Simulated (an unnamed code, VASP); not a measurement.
## Two plane-wave programs on Sc

INCAR

```
SYSTEM = Sc
PREC = Accurate
ENCUT = 520
EDIFF = 1E-6
ISMEAR = -1
SIGMA = 0.1
LREAL = .FALSE.
LASPH = .TRUE.
NELM = 100
ALGO = Normal
ISIF = 2
LWAVE = .FALSE.
LCHARG = .TRUE.
GGA = CA
LELF = .TRUE.
LVHAR = .TRUE.
NBANDS = 24
```

KPOINTS

```
regular mesh
0
G
  8 8 11
  0 0 0
```

POSCAR

```
Sc
1.0
    4.8346325002      0.0000000000      0.0000000000
   -2.4173162501      4.1869145632      0.0000000000
    0.0000000000      0.0000000000      3.0486851879
Sc
3
Direct
    0.0000000000      1.0000000000      0.0000000000
    0.3333333333      0.6666666667      0.5000000000
    0.6666666667      0.3333333333      0.5000000000
```

Input for the unnamed code:

```yaml
crystal:
  lattice:
    - [4.8346325002, 0.0, 0.0]
    - [-2.4173162501, 4.1869145632, 0.0]
    - [0.0, 0.0, 3.0486851879]
  atoms:
    - { symbol: Sc, position: [0.0, 1.0, 0.0] }
    - { symbol: Sc, position: [0.3333333333, 0.6666666667, 0.5] }
    - { symbol: Sc, position: [0.6666666667, 0.3333333333, 0.5] }
hamiltonian:
  xc: lda
  pseudopotentials:
    kind: paw
    paw:
      Sc: "pseudopotentials/Sc.paw"
basis:
  ecutwfc: 420
  fft_grid_basis: typed
kpoints:
  mp_grid: { grid: [8, 8, 11], shift: [0, 0, 0] }
magnetization:
  spin_polarized: false
scf:
  occupations: { method: fermi_dirac, width: 0.1 }
  lower_state_search: "off"
output:
  stress: true
```

Alike in both runs: task single point; functional LDA; k mesh 8 × 8 × 11; occupations fermi-dirac, width 0.1 eV; no spin polarisation.

|  | VASP | unnamed code |
| --- | --- | --- |
| version | VASP 6.6.1 | unnamed code |
| potentials or method | VASP PAW LDA potentials, release 64 (Sc_sv), cutoff 520 eV | plane waves (420 eV) with PAW, scalar-relativistic |
| valence electrons in the cell | 33 | 33 |

The unnamed code gave:

* pressure (GPa): 5.6
* traceless stress, the component that is largest in VASP (GPa): -0.07

Problem. Which values does VASP return?

Solution. Pressure (GPa): 5.8; traceless stress, the component that is largest in VASP (GPa): -0.10.

LDA's correlation is that of Perdew and Zunger in VASP and of Perdew and Wang (1992) in the unnamed code.
